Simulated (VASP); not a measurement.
A run of VASP 6.6.1 is set up as follows.

POSCAR

```
PbO
1.0
    4.1968627715      0.0000000000      0.0000000000
   -2.0984313858      3.6345897763      0.0000000000
    0.0000000000      0.0000000000      5.6222891698
Pb O
2 2
Direct
    0.3333333333      0.6666666667     -0.0195315528
    0.6666666667      0.3333333333      0.4804684472
    0.3333333333      0.6666666667      0.3945315528
    0.6666666667      0.3333333333      0.8945315528
```

Contents of INCAR.step1:

```
SYSTEM = PbO
ALGO = Normal
EDIFF = 1E-4
ENCUT = 520
GGA = PE
ISMEAR = -1
LASPH = .True.
LCHARG = .False.
LREAL = .False.
LWAVE = .True.
NBANDS = 28
NELM = 100
PREC = Accurate
SIGMA = 0.02
```

File INCAR.step2:

```
SYSTEM = PbO
ALGO = Normal
EDIFF = 1E-6
ENCUT = 520
ISIF = 2
ISMEAR = -1
ISTART = 1
LASPH = .True.
LCHARG = .False.
LMIXTAU = .True.
LREAL = .False.
LWAVE = .False.
METAGGA = R2SCAN
NBANDS = 28
NELM = 100
PREC = Accurate
SIGMA = 0.02
```

KPOINTS

```
k-points
0
Gamma
  6 6 4
  0 0 0
```

Potentials or basis: VASP PAW PBE potentials, release 64 (Pb_d, O).

The run is started by

```sh
$ cat potpaw_PBE.64/Pb_d/POTCAR potpaw_PBE.64/O/POTCAR > POTCAR
$ cp INCAR.step1 INCAR
$ mpirun -np 1 vasp_std > vasp.out
$ cp INCAR.step2 INCAR
$ mpirun -np 1 vasp_std > vasp.out
```

Task: Estimate the pressure.

Result: 0.3 GPa.

Task: What does it give for the band gap on the k mesh?

Result: 2.04 eV (least direct gap 2.33 eV).

Forces on the atoms (eV/Å):
```
Pb   0.000  0.000 -0.038
Pb   0.000  0.000 -0.038
O    0.000  0.000  0.038
O    0.000  0.000  0.038
```

Caveat: the structure was generated, so it needn't be the stable form of PbO; the PAW data sets were made with another functional, which shifts forces and pressure a little; spin-orbit coupling is left out, which moves the levels of the heavy elements. A k mesh can miss the band edges.

Run time: the r2SCAN single point behind this (4 atoms in its input) took 2.1 min (wall time) on one MPI rank of Intel Xeon Platinum 8259CL (Skylake/Cascade Lake). The host was shared with other jobs.
